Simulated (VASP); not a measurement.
Runs of VASP 6.6.1 on TePb2Se (an interface model). The cell holds layers of an interface, 4 atoms: a = 4.313 Å, b = 4.313 Å, c = 6.397 Å, α = 90.00°, β = 90.00°, γ = 90.00°. 

```tsv
level	potentials or basis	k mesh	gap on the mesh (eV)	pressure (GPa)	largest force (eV/Å)
LDA	VASP PAW LDA potentials, release 64 (Se, Te, Pb_d)	4 × 4 × 2	0.39	(c)	0.24
PBEsol	VASP PAW PBE potentials, release 64 (Se, Te, Pb_d)	4 × 4 × 2	0.38	3.1	0.26
PBEsol	VASP PAW PBE potentials, release 64 (Se, Te, Pb_d)	2 × 2 × 1	(a)	(b)	0.25
PBEsol+D3(BJ)	VASP PAW PBE potentials, release 64 (Se, Te, Pb_d)	4 × 4 × 2	0.38	0.9	0.26
```

Alike in all rows: task single point; no spin polarisation; cell as given; cutoff (eV) 400; smearing fermi-dirac 0.05 eV.

Q: Estimate the missing entries.

A: (a) 1.81; (b) 0.8; (c) 1.6.

Caveats: all runs use coarse meshes; spin-orbit coupling is left out, which moves the levels of the heavy elements; the PAW data sets were made with another functional, which shifts forces and pressure a little (some runs).

A k mesh can miss the band edges, and the runs leave out spin-orbit coupling on Pb, Se, Te.

Wall-clock times with 4 atoms in the input: PBEsol single point (2 runs), 13 to 35 s each; LDA single point, 30 s; PBEsol+D3(BJ) single point, 35 s. They ran on one MPI rank of Intel Xeon Platinum 8259CL (Skylake/Cascade Lake). Launch command: `mpirun -np 1 vasp_std > vasp.out`. This isn't a like-for-like benchmark. The hosts were shared with other jobs.
